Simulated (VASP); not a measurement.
Wanted: the native input for a VASP 6.6.1 run.

```yaml
Task: electric field gradients
Functional: LDA
Potentials_or_basis: VASP PAW LDA potentials, release 64 (Ta_pv, Ru_pv)
Cutoff: 400 eV
k_mesh: 11 × 11 × 10
Occupations: fermi-dirac, width 0.05 eV
Spin: no spin polarisation
Dipole_correction: no
Further_INCAR_settings: ALGO = Normal; EDIFF = 1e-08; NBANDS = 20
```

The structure of TaRu lies in POSCAR:

```
TaRu
1.0
    3.1140600000      0.0000000000      0.0000000000
    0.0000000000      3.1140600000      0.0000000000
    0.0000000000      0.0000000000      3.3890000000
Ta Ru
1 1
Direct
    0.5000000000      0.5000000000      0.5000000000
    0.0000000000      0.0000000000      0.0000000000
```

This cell differs from its parent crystal: equal xx and yy strain of +2 %.

The input as run:

INCAR

```
SYSTEM = TaRu
PREC     = Accurate       ! precision mode
ENCUT    = 400            ! plane-wave cutoff, eV
EDIFF    = 1E-8           ! SCF threshold, eV
ISMEAR   = -1             ! smearing method
SIGMA    = 0.05           ! smearing width, eV
LREAL    = .False.        ! projectors in reciprocal space
LASPH    = .True.         ! aspherical terms in the spheres
NELM     = 120            ! most SCF steps
ALGO     = Normal         ! electronic algorithm
ISIF     = 2              ! what is computed and relaxed
LWAVE    = .False.        ! write WAVECAR
LCHARG   = .False.        ! write CHGCAR
GGA      = CA             ! functional
LEFG     = .True.       
NBANDS   = 20             ! bands
GGA_COMPAT= .False.
```

KPOINTS

```
regular mesh
0
Gamma
  11 11 10
  0 0 0
```

Potentials or basis: VASP PAW LDA potentials, release 64 (Ta_pv, Ru_pv).

Command:

```sh
$ cat potpaw_LDA.64/Ta_pv/POTCAR potpaw_LDA.64/Ru_pv/POTCAR > POTCAR
$ mpirun -np 1 vasp_std > vasp.out
```

It gave:

| Item | Value |
| --- | --- |
| Pressure | -19.0 GPa |
| Band gap on the k mesh | zero (an odd number of electrons rules out a gap without spin polarisation) |
| Largest electric field gradient by atom | Ta +9.8; Ru +10.7 V/Å² |

Caveat: the cell differs from its parent crystal (equal xx and yy strain of +2 %); the cell stands under tension; without QUAD_EFG the Cq values of the log hold for a quadrupole moment of 1 mb, not for the nuclei; spin-orbit coupling is left out, which moves the levels of the heavy elements.

Wall time 35 s on 1 thread of Intel Xeon 8481C, on a shared host, peak memory 0.16 GiB.
